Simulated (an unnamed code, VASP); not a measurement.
# C in VASP and in the unnamed code

File INCAR:

```
PREC = Accurate ; ENCUT = 600
EDIFF = 1E-6 ; ISMEAR = 0
SIGMA = 0.05 ; LREAL = F
LASPH = T ; NELM = 120
ALGO = Normal ; ISIF = 2
LWAVE = F ; LCHARG = F
NBANDS = 31 ; GGA_COMPAT = F
```

Contents of KPOINTS:

```
regular mesh
0
Gamma
  11 8 3
```

Contents of POSCAR:

```
C
1.0
   -2.1172982845     -1.2224340470      0.0115975242
    1.3916690920      0.0000000000     -3.3373019260
    5.4141839100     -8.9645163448      0.5252902566
C
10
Direct
    0.8110382526      0.1109629842      0.0666766019
    0.3443715860      0.1442963175      0.2666766019
   -0.1222950807      0.1776296508      0.4666766019
    0.4110382526      0.2109629842      0.6666766019
   -0.0556284140      0.2442963175      0.8666766019
    0.4556284140     -0.7442963175      0.9333233981
    0.3222950807      0.1223703492      0.1333233981
    0.8556284140      0.1557036825      0.3333233981
    0.3889617474      0.1890370158      0.5333233981
   -0.0777049193      0.2223703492      0.7333233981
```

Input for the unnamed code:

```yaml
crystal:
  lattice:
    - [-2.1172982845, -1.222434047, 0.0115975242]
    - [1.391669092, 0.0, -3.337301926]
    - [5.41418391, -8.9645163448, 0.5252902566]
  atoms:
    - { symbol: C, position: [0.8110382526, 0.1109629842, 0.0666766019] }
    - { symbol: C, position: [0.344371586, 0.1442963175, 0.2666766019] }
    - { symbol: C, position: [-0.1222950807, 0.1776296508, 0.4666766019] }
    - { symbol: C, position: [0.4110382526, 0.2109629842, 0.6666766019] }
    - { symbol: C, position: [-0.055628414, 0.2442963175, 0.8666766019] }
    - { symbol: C, position: [0.455628414, -0.7442963175, 0.9333233981] }
    - { symbol: C, position: [0.3222950807, 0.1223703492, 0.1333233981] }
    - { symbol: C, position: [0.855628414, 0.1557036825, 0.3333233981] }
    - { symbol: C, position: [0.3889617474, 0.1890370158, 0.5333233981] }
    - { symbol: C, position: [-0.0777049193, 0.2223703492, 0.7333233981] }
basis:
  ecutwfc: 420
kpoints:
  mp_grid: { grid: [11, 8, 3] }
hamiltonian:
  xc: lda
scf:
  occupations: { method: gaussian, width: 0.05 }
output:
  forces: true
  stress: true
  eigenvalues: true
```

Alike in both runs: task single point; functional LDA; k mesh 11 × 8 × 3; occupations gaussian, width 0.05 eV; no spin polarisation.

|  | VASP | unnamed code |
| --- | --- | --- |
| version | VASP 6.6.1 | unnamed code |
| potentials or method | VASP PAW LDA potentials, release 64 (C) | scalar-relativistic, plane waves, PAW |
| plane-wave cutoff (eV) | 600 | 420 |
| valence electrons in the cell | 40 | 40 |

|  | VASP | unnamed code | unnamed code less VASP |
| --- | --- | --- | --- |
| gap on the k mesh at the Fermi level (eV) | none | none | - |
| pressure (GPa) | 4.0 | 3.7 | -0.31 |
| traceless stress, the component that is largest in VASP (GPa) | -24.87 | -24.95 | -0.078 |
| rms of the force components (eV/Å) | 1.939 | 1.946 | +0.0065 |

LDA's correlation is that of Perdew and Zunger in VASP and of Perdew and Wang (1992) in the unnamed code. Atom by atom the forces differ by 0.011 eV/Å (rms over components). A gap of «none» marks a metal or a gap that the smearing closes.

Run times:

- unnamed code: 26 s of wall time on 2 threads of an Intel Xeon at 2.5 GHz (Skylake/Cascade Lake), started by `dft run input.yaml --threads 2 --pin off --max-ram 5120MiB --backend cpu --events-out ev --progress --plain --runs-dir out`.

Each run was timed once on a host shared with other jobs, which can slow it. A time includes anything else that the run computed. The unnamed code was a development build.
